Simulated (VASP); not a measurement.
# BAs (F-43m) in VASP: G0W0 quasiparticle levels with PBE

Aim: the G0W0 quasiparticle levels of BAs with PBE.

Program: VASP 6.6.1. These are calculated values, not measurements. Logs are shortened: lines on timing, memory, paths and dates and some standing lists are left out, and cuts for length are marked.

## (1) The cell of the first run

The structure is cubic, space group F-43m (No. 216). Conventional cell: a = 4.784 Å, b = 4.784 Å, c = 4.784 Å, α = 90.00°, β = 90.00°, γ = 90.00°. B (site symmetry -43m) has 4 As at 2.07 Å within 2.7 Å. Within 2.7 Å of As (site symmetry -43m) lie 4 B at 2.07 Å.

## (2) G0W0 quasiparticle levels, PBE

POSCAR reads:

```
BAs
1.0
    0.0000000000      2.3918676006      2.3918676006
    2.3918676006      0.0000000000      2.3918676006
    2.3918676006      2.3918676006      0.0000000000
B As
1 1
Direct
    0.0000000000      0.0000000000      0.0000000000
    0.2500000000      0.2500000000      0.2500000000
```

INCAR.step1 reads:

```
SYSTEM = BAs
  PREC = Accurate
  ENCUT = 500
  EDIFF = 1E-8
  ISMEAR = 0
  SIGMA = 0.01
  LREAL = .False.
  LASPH = .True.
  NELM = 80
  ALGO = Normal
  LWAVE = .True.
  LCHARG = .False.
  GGA = PE
```

INCAR.step2 reads:

```
SYSTEM = BAs
  PREC = Accurate
  ENCUT = 500
  EDIFF = 1E-8
  ISMEAR = 0
  SIGMA = 0.01
  LREAL = .False.
  LASPH = .True.
  NELM = 1
  ALGO = Exact
  LWAVE = .True.
  LCHARG = .False.
  GGA = PE
  NBANDS = 75
  LOPTICS = .True.
  ISTART = 1
```

INCAR.step3 reads:

```
SYSTEM = BAs
  PREC = Accurate
  ENCUT = 500
  EDIFF = 1E-8
  ISMEAR = 0
  SIGMA = 0.01
  LREAL = .False.
  LASPH = .True.
  ALGO = EVGW0
  LWAVE = .False.
  LCHARG = .False.
  GGA = PE
  NELMGW = 1
  NBANDS = 75
  ENCUTGW = 60
  NOMEGA = 48
  PRECFOCK = Fast
  ISTART = 1
  NBANDSGW = 12
```

KPOINTS reads:

```
regular mesh
0
Gamma
  4 4 4
  0 0 0
```

Potentials or basis: VASP PAW PBE potentials, release 64 (B_GW, As_GW).

Command:

```sh
$ cat potpaw_PBE.64/B_GW/POTCAR potpaw_PBE.64/As_GW/POTCAR > POTCAR
$ cp INCAR.step1 INCAR
$ mpirun -np 1 vasp_std > vasp.out
$ cp INCAR.step2 INCAR
$ mpirun -np 1 vasp_std > vasp.out
$ cp INCAR.step3 INCAR
$ mpirun -np 1 vasp_std > vasp.out
```

OUTCAR:

```text
SYSTEM = BAs
   PREC = Accurate
   ENCUT = 500
   EDIFF = 1E-8
   ISMEAR = 0
   LREAL = .False.
   LASPH = .True.
   GGA = PE
   NELMGW = 1
   ENCUTGW = 60
   PRECFOCK = Fast
   ISTART = 1

 ion  position               nearest neighbor table
   1  0.000  0.000  0.000-   2 2.07   2 2.07   2 2.07   2 2.07
   2  0.250  0.250  0.250-   1 2.07   1 2.07   1 2.07   1 2.07

  LATTYP: Found a face centered cubic cell.
 ALAT       =     4.7837352012

  Lattice vectors:

 A1 = (   0.0000000000,   2.3918676006,   2.3918676006)
 A2 = (   2.3918676006,   0.0000000000,   2.3918676006)
 A3 = (   2.3918676006,   2.3918676006,   0.0000000000)

Analysis of symmetry for initial positions (statically):
=====================================================================
 Subroutine PRICEL returns:
 Original cell was already a primitive cell.

 Routine SETGRP: Setting up the symmetry group for a
 face centered cubic supercell.

 Subroutine GETGRP returns: Found 24 space group operations
 (whereof 24 operations were pure point group operations)
 out of a pool of 48 trial point group operations.

The static configuration has the point symmetry T_d .

Analysis of symmetry for dynamics (positions and initial velocities):
=====================================================================
 Subroutine PRICEL returns:
 Original cell was already a primitive cell.

 Routine SETGRP: Setting up the symmetry group for a
 face centered cubic supercell.

 Subroutine GETGRP returns: Found 24 space group operations
 (whereof 24 operations were pure point group operations)
 out of a pool of 48 trial point group operations.

The dynamic configuration has the point symmetry T_d .

 Subroutine INISYM returns: Found 24 space group operations
 (whereof 24 operations are pure point group operations),
 and found     1 'primitive' translations

----------------------------------------------------------------------------------------

                                     Primitive cell

  volume of cell :      27.3679

  direct lattice vectors                    reciprocal lattice vectors
     0.000000000  2.391867601  2.391867601    -0.209041671  0.209041671  0.209041671
     2.391867601  0.000000000  2.391867601     0.209041671 -0.209041671  0.209041671
     2.391867601  2.391867601  0.000000000     0.209041671  0.209041671 -0.209041671

  length of vectors
     3.382611600  3.382611600  3.382611600     0.362070795  0.362070795  0.362070795

  position of ions in fractional coordinates (direct lattice)
     0.000000000  0.000000000  0.000000000
     0.250000000  0.250000000  0.250000000

  ion indices of the primitive-cell ions
   primitive index   ion index
                 1           1
                 2           2

----------------------------------------------------------------------------------------

 KPOINTS: regular mesh

Automatic generation of k-mesh.
 Grid dimensions read from file:
 generate k-points for:    4    4    4

 Generating k-lattice:

  Cartesian coordinates                     Fractional coordinates (reciprocal lattice)
    -0.052260418  0.052260418  0.052260418     0.250000000  0.000000000  0.000000000
     0.052260418 -0.052260418  0.052260418     0.000000000  0.250000000  0.000000000
     0.052260418  0.052260418 -0.052260418     0.000000000  0.000000000  0.250000000

  Length of vectors
     0.090517699  0.090517699  0.090517699

  Shift w.r.t. Gamma in fractional coordinates (k-lattice)
     0.000000000  0.000000000  0.000000000

 Subroutine IBZKPT returns following result:
 ===========================================

 Found      8 irreducible k-points:

 Following reciprocal coordinates:
            Coordinates               Weight
  0.000000  0.000000  0.000000      1.000000
  0.250000  0.000000  0.000000      8.000000
  0.500000  0.000000  0.000000      4.000000
  0.250000  0.250000  0.000000      6.000000
  0.500000  0.250000  0.000000     24.000000
 -0.250000  0.250000  0.000000     12.000000
  0.500000  0.500000  0.000000      3.000000
 -0.250000  0.500000  0.250000      6.000000
   k-points           NKPTS =      8   k-points in BZ     NKDIM =     64   number of bands    NBANDS=     75
   number of dos      NEDOS =    301   number of ions     NIONS =      2
   total plane-waves  NPLWV =  21952
   dimension x,y,z NGX =    28 NGY =   28 NGZ =   28
   dimension x,y,z NGXF=    56 NGYF=   56 NGZF=   56
   ions per type =               1   1
   NGX,Y,Z   is equivalent  to a cutoff of  13.76, 13.76, 13.76 a.u.
   NGXF,Y,Z  is equivalent  to a cutoff of  27.52, 27.52, 27.52 a.u.
 SYSTEM =  BAs
   PREC   = accura    normal or accurate (medium, high low for compatibility)
   ISTART =      1    job   : 0-new  1-cont  2-samecut
   ICHARG =      0    charge: 1-file 2-atom 10-const
   ISPIN  =      1    spin polarized calculation?
   LNONCOLLINEAR =      F non collinear calculations
   LSORBIT =      F    spin-orbit coupling
   LASPH  =      T    aspherical Exc in radial PAW
   ENCUT  =  500.0 eV  36.75 Ry    6.06 a.u.   6.17  6.17  6.17*2*pi/ulx,y,z
   NELM   =     60;   NELMIN=  2; NELMDL=  0     # of ELM steps
   EDIFF  = 0.1E-07   stopping-criterion for ELM
   LREAL  =      F    real-space projection
   EDIFFG = 0.1E-06   stopping-criterion for IOM
   NSW    =      0    number of steps for IOM
   IBRION =     -1    ionic relax: 0-MD 1-quasi-New 2-CG
   NFREE  =      0    steps in history (QN), initial steepest desc. (CG)
   ISIF   =      0    stress and relaxation
   ISYM   =      3    0-nonsym 1-usesym 2-fastsym
   POTIM  = 0.5000    time-step for ionic-motion
   TEBEG  =    0.0;   TEEND  =   0.0 temperature during run
   PSTRESS=    0.0 pullay stress
   NELECT =       8.0000    total number of electrons
   NUPDOWN=      -1.0000    fix difference up-down
   EMIN   =  10.00;   EMAX   =-10.00  energy-range for DOS
   EFERMI =   0.00;   METHOD = LEGACY
   ISMEAR =     0;   SIGMA  =   0.01  broadening in eV -4-tet -1-fermi 0-gaus
   EFERMI_NEDOS =   21; number of points for ismear=-14 and -15
   IALGO  =     38    algorithm
   IMIX   =      4    mixing-type and parameters
     AMIX     =   0.40;   BMIX     =  1.00
     AMIX_MAG =   1.60;   BMIX_MAG =  1.00
  volume/ion in A,a.u.               =      13.68        92.34
  Fermi-wavevector in a.u.,A,eV,Ry     =   1.086487  2.053162 16.061039  1.180453
  Thomas-Fermi vector in A             =   2.222624
   LORBIT       =      0    0 simple, 1 ext, 2 COOP (PROOUT), +10 PAW based schemes
   GGA     = PE    functional components
   LHFCALC =     T    Hartree Fock is set to
   PRECFOCK=fast      Normal, Fast or Accurate (Low or Medium for compatibility)
   ENCUT4O =  -1.0   cutoff for four orbital integrals eV
   NKREDX  =     1    reduce k-point grid by
   NKREDY  =     1    reduce k-point grid by
   NKREDZ  =     1    reduce k-point grid by
   AEXX    =    1.0000 exact exchange contribution
   HFSCREEN=    0.0000 screening length (either q_TF or 0.3 A-1)
   HFSCREENC=   0.0000 screening length for correlation (either q_TF or 0.3 A-1)
   ENCUTFOCK=  -1.0 apply spherical cutoff to Coloumb kernel
   IVDW    =     0    specifies the selected vdW correction
   LEPSILON=     F    determine dielectric tensor
   LRPA    =     F    only Hartree local field effects (RPA)
   LRPAFORCE           =     F    calculate RPA forces
   ENCUTGW             =  60.0    cutoff for response function in eV
   ENCUTGWSOFT         =  48.0    soft cutoff for Coulomb kernel in GW response function in eV
   ENCUTLF             =  -1.0    cutoff for local field effects
   NELMGW              =     1    number of iterations in solving QP/BSE equation
   NELMHF              =     1    number of iterations in the inner HF iteration
   NKREDLFX            =     1    NKREDLFY  =   1   NKREDLFZ  =   1
 non-spin polarized calculation
 Gauss-broadening in eV      SIGMA  =   0.01
  energy-cutoff  :      500.00
  volume of cell :       27.37
 maximum number of plane-waves:       725
 NGX is ok and might be reduce to    28
  NGX = 14; NGY = 14; NGZ = 14
   NGX = 13   NGY = 13   NGZ = 13
 maximum number of plane-waves:        34
 NGX is ok and might be reduce to    10

 QP shifts <psi_nk| G(iteration)W_0 |psi_nk>: iteration 1
 for sc-GW calculations column KS-energies equals QP-energies in previous step
 and V_xc(KS)=  KS-energies - (<T + V_ion + V_H > + <T+V_H+V_ion>^1  + <V_x>^1)

 k-point   1 :       0.0000    0.0000    0.0000
  band No.  KS-energies  QP-energies   sigma(KS)   V_xc(KS)     V^pw_x(r,r')   Z            occupation Imag(sigma)

      1      -9.2209      -9.7268     -12.3471     -11.6423     -19.5631       0.7178       2.0000       1.2807
      2       6.1567       6.0503     -12.7194     -12.5850     -14.2993       0.7918       2.0000       0.0784
      3       6.1567       6.0503     -12.7194     -12.5850     -14.2993       0.7918       2.0000       0.0784
      4       6.1567       6.0503     -12.7194     -12.5850     -14.2993       0.7918       2.0000       0.0784
      5       9.4107       9.9377     -10.7024     -11.3710      -6.5717       0.7883       0.0000      -0.0796
      6       9.4107       9.9377     -10.7024     -11.3710      -6.5717       0.7883       0.0000      -0.0796
      7       9.4107       9.9377     -10.7024     -11.3710      -6.5717       0.7883       0.0000      -0.0796
      8      10.7662      11.6580     -11.4410     -12.6047      -6.4650       0.7663       0.0000      -0.1182
      9      15.7008      15.7227      -8.8512      -8.8789      -3.0271       0.7885       0.0000      -0.3105
     10      19.0664      19.2823     -10.1161     -10.3938      -4.3558       0.7775       0.0000      -0.3418
     11      19.0664      19.2823     -10.1161     -10.3938      -4.3558       0.7775       0.0000      -0.3418
     12      20.4808      20.5826      -8.8669      -8.9965      -2.4883       0.7850       0.0000      -0.4868

 k-point   2 :       0.2500    0.0000    0.0000
  band No.  KS-energies  QP-energies   sigma(KS)   V_xc(KS)     V^pw_x(r,r')   Z            occupation Imag(sigma)
[... 97 lines left out ...]
      1      -4.8906      -5.0964     -12.6301     -12.3501     -18.2583       0.7354       2.0000       0.6469
      2      -1.8948      -2.3508     -12.7309     -12.1052     -17.5213       0.7288       2.0000       0.3948
      3       0.6785       0.2294     -11.6874     -11.0993     -14.6627       0.7635       2.0000       0.1660
      4       0.9729       0.5364     -11.7668     -11.1947     -14.6543       0.7629       2.0000       0.1557
      5      11.3921      11.7026     -10.1967     -10.5958      -5.3066       0.7780       0.0000      -0.1253
      6      12.0532      12.8359     -10.9481     -11.9739      -5.6431       0.7630       0.0000      -0.1546
      7      12.9332      13.1386      -9.7738     -10.0344      -4.8968       0.7885       0.0000      -0.1490
      8      13.1468      13.6582     -10.7225     -11.3886      -5.3601       0.7677       0.0000      -0.1907
      9      18.4022      19.0090     -10.9907     -11.8055      -4.2181       0.7447       0.0000      -0.4804
     10      21.6201      22.2207     -10.9823     -11.7769      -4.2006       0.7559       0.0000      -0.7213
     11      21.8025      22.0959     -10.1242     -10.5111      -3.3232       0.7584       0.0000      -0.6441
     12      24.9635      25.4637     -10.3028     -10.9589      -3.4309       0.7624       0.0000      -0.9232
```

It took 59 s on 1 thread of Intel Xeon Platinum 8259CL at 2.50GHz (Skylake/Cascade Lake), shared host; peak memory 0.23 GiB.

What came out:

| Property | Result |
| --- | --- |
| Quasiparticle gap | 1.64 eV |
| Least direct quasiparticle gap | 3.89 eV |
| Band gap of the starting levels on the mesh | 1.42 eV |
| Least direct gap of the starting levels on the mesh | 3.25 eV |

Caveat: the k points lie up to 0.57 Å⁻¹ apart; bands, screening cutoff and mesh are small and nothing is extrapolated, so the quasiparticle values aren't converged.
